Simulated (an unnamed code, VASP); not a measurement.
**One calculation of HfC, two programs**

```
Hf C
1.0
     3.30089    0.00000    0.00000
    -1.65045    2.85866    0.00000
     0.00000    0.00000    5.16915
Hf C
2 2
Cartesian
  0.0000 0.0000 0.0000
  0.0000 1.9058 2.5846
  1.6504 0.9529 1.2923
  1.6504 0.9529 3.8769
```

Alike in both runs: functional PBEsol; k mesh 12 × 12 × 9; occupations gaussian, width 0.1 eV; no spin polarisation.

The unnamed code relaxed the structure, and its values are those at the end. VASP's run is a single point on that final structure, the one shown.

|  | VASP | unnamed code |
| --- | --- | --- |
| version | VASP 6.6.1 | unnamed code |
| potentials or method | VASP PAW PBE potentials, release 64 (Hf_pv, C) | scalar-relativistic, plane waves, PAW |
| plane-wave cutoff (eV) | 520 | 420 |
| valence electrons in the cell | 28 | 60 |

|  | VASP | unnamed code | unnamed code less VASP |
| --- | --- | --- | --- |
| gap on the k mesh at the Fermi level (eV) | none | none | - |
| pressure (GPa) | -0.4 | 0.0 | +0.40 |

VASP's potentials were made for PBE, not for PBEsol. A gap of «none» marks a metal or a gap that the smearing closes. VASP's potentials hold 28 valence electrons a cell and the unnamed code's 60, so a difference there can come from the potentials and not from the codes.

Neither program's run includes spin-orbit coupling.

How long it took:

|  | unnamed code | VASP |
| --- | --- | --- |
| wall time | 72 s | not given |
| run on | 1 thread | 1 core |
| processor | Arm Neoverse V1 | AMD EPYC 7R43 (Zen 3) |
| launch command | `dft run input.yaml --threads 1 --pin off --max-ram 2560MiB --backend cpu --events-out ev --progress --plain --runs-dir out` | `mpirun -np 1 vasp_std > vasp.out` |

Each run was timed once on a host shared with other jobs, which can slow it. The unnamed code's time covers its whole relaxation, of 7 steps. The unnamed code was a development build.
